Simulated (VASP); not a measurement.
Set up this calculation in VASP 6.6.1, as the native input.

```yaml
Task: single point
Functional: r2SCAN
Potentials_or_basis: VASP PAW PBE potentials, release 64 (Zn, S)
Cutoff: 550 eV
k_mesh: 6 × 6 × 6
Occupations: gaussian, width 0.01 eV
Spin: no spin polarisation
Dipole_correction: no
Further_INCAR_settings: ALGO = Normal; EDIFF = 1e-06; NBANDS = 16
```

ZnS:

```
Zn S
1.0
     0.00000    2.60509    2.60509
     2.60509    0.00000    2.60509
     2.60509    2.60509    0.00000
Zn S
1 1
Direct
  0.25000 0.25000 0.25000
  0.00000 0.00000 0.00000
```

These files were run (other wordings do the same):

POSCAR

```
ZnS
1.0
    0.0000000000      2.6050908162      2.6050908162
    2.6050908162      0.0000000000      2.6050908162
    2.6050908162      2.6050908162      0.0000000000
Zn S
1 1
Direct
    0.2500000000      0.2500000000      0.2500000000
    0.0000000000      0.0000000000      0.0000000000
```

INCAR.step1

```
ALGO     = Normal         # electronic algorithm
EDIFF    = 1E-5           # SCF threshold, eV
ENCUT    = 550            # plane-wave cutoff, eV
GGA      = PE             # functional
GGA_COMPAT= F            
ISMEAR   = 0              # smearing method
LASPH    = T              # aspherical terms in the spheres
LCHARG   = F              # write CHGCAR
LREAL    = F              # projectors in reciprocal space
LWAVE    = T              # write WAVECAR
NBANDS   = 16             # bands
NELM     = 120            # most SCF steps
PREC     = Accurate       # precision mode
SIGMA    = 0.01           # smearing width, eV
```

INCAR.step2

```
ALGO     = Normal         # electronic algorithm
EDIFF    = 1E-6           # SCF threshold, eV
ENCUT    = 550            # plane-wave cutoff, eV
GGA_COMPAT= F            
ISIF     = 2              # what is computed and relaxed
ISMEAR   = 0              # smearing method
ISTART   = 1            
LASPH    = T              # aspherical terms in the spheres
LCHARG   = F              # write CHGCAR
LMIXTAU  = T            
LREAL    = F              # projectors in reciprocal space
LWAVE    = F              # write WAVECAR
METAGGA  = R2SCAN         # meta-GGA
NBANDS   = 16             # bands
NELM     = 120            # most SCF steps
PREC     = Accurate       # precision mode
SIGMA    = 0.01           # smearing width, eV
```

KPOINTS

```
k-points
0
Gamma
  6 6 6
```

Potentials or basis: VASP PAW PBE potentials, release 64 (Zn, S).

The run is started by

```bash
$ cat potpaw_PBE.64/Zn/POTCAR potpaw_PBE.64/S/POTCAR > POTCAR
$ cp INCAR.step1 INCAR
$ mpirun -np 1 vasp_std > vasp.out
$ cp INCAR.step2 INCAR
$ mpirun -np 1 vasp_std > vasp.out
```

It gave:

```yaml
Pressure: 10.0 GPa
Band_gap_on_the_k_mesh: 3.20 eV
```

Caveat: the cell stands under pressure; the PAW data sets were made with another functional, which shifts forces and pressure a little.

It took 72 s on 1 thread of Intel Xeon 8481C, with other jobs on the host, peak memory 0.16 GiB.
